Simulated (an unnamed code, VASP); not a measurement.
**One calculation of GaN, two programs**

File POSCAR:

```
GaN
1.0
    0.0000000000      2.2535006075      2.2535006075
    2.2535006075      0.0000000000      2.2535006075
    2.2535006075      2.2535006075      0.0000000000
Ga N
1 1
Direct
    0.0000000000      0.0000000000      0.0000000000
    0.7500000000      0.7500000000      0.7500000000
```

Contents of INCAR.step1:

```
ALGO = Normal
EDIFF = 1E-5
ENCUT = 1460
GGA = PE
GGA_COMPAT = False
ISMEAR = 0
LASPH = True
LCHARG = False
LREAL = False
LWAVE = True
NBANDS = 16
NELM = 120
PREC = Accurate
SIGMA = 0.02
```

Contents of INCAR.step2:

```
ALGO = Normal
EDIFF = 1E-6
ENCUT = 1460
GGA_COMPAT = False
ISIF = 2
ISMEAR = 0
ISTART = 1
LASPH = True
LCHARG = False
LMIXTAU = True
LREAL = False
LWAVE = False
METAGGA = R2SCAN
NBANDS = 16
NELM = 120
PREC = Accurate
SIGMA = 0.02
```

File KPOINTS:

```
k-points
0
Gamma
  10 10 10
```

Input for the unnamed code:

```yaml
crystal:
  lattice:
    - [0.0, 2.2535006075, 2.2535006075]
    - [2.2535006075, 0.0, 2.2535006075]
    - [2.2535006075, 2.2535006075, 0.0]
  atoms:
    - { symbol: Ga, position: [0.0, 0.0, 0.0] }
    - { symbol: "N", position: [0.75, 0.75, 0.75] }
basis:
  ecutwfc: 500
kpoints:
  mp_grid: { grid: [10, 10, 10] }
hamiltonian:
  xc: r2scan
scf:
  occupations: { method: gaussian, width: 0.02 }
output:
  forces: true
  stress: true
  eigenvalues: true
  populations: true
```

Alike in both runs: task single point; functional r2SCAN; k mesh 10 × 10 × 10; occupations gaussian, width 0.02 eV; no spin polarisation.

|  | VASP | unnamed code |
| --- | --- | --- |
| version | VASP 6.6.1 | unnamed code |
| potentials or method | VASP PAW PBE potentials, release 64 (Ga_d, N_h) | scalar-relativistic, plane waves, PAW |
| plane-wave cutoff (eV) | 1460 | 500 |
| valence electrons in the cell | 18 | 18 |

```tsv
	VASP	unnamed code	unnamed code less VASP
gap on the k mesh at the Fermi level (eV)	2.12	2.13	+0.009
least direct gap on the mesh (eV)	2.12	2.13	+0.009
pressure (GPa)	-0.1	-1.2	-1.10
```

VASP's potentials were made for PBE, not for r2SCAN.

How long it took:

|  | unnamed code | VASP |
| --- | --- | --- |
| wall time | 4.2 s | not given |
| run on | 1 thread | 1 core |
| processor | Arm Neoverse V2 | Intel Xeon Platinum 8488C (Sapphire Rapids) |
| launch command | `dft run input.yaml --threads 1 --pin off --max-ram 2560MiB --backend cpu --events-out ev --progress --plain --runs-dir out` | `mpirun -np 1 vasp_std > vasp.out` |

Each time is that of a single run on a host shared with other jobs, which can slow it. A time includes anything else that the run computed. The unnamed code was a development build. These times show the scale of the cost.
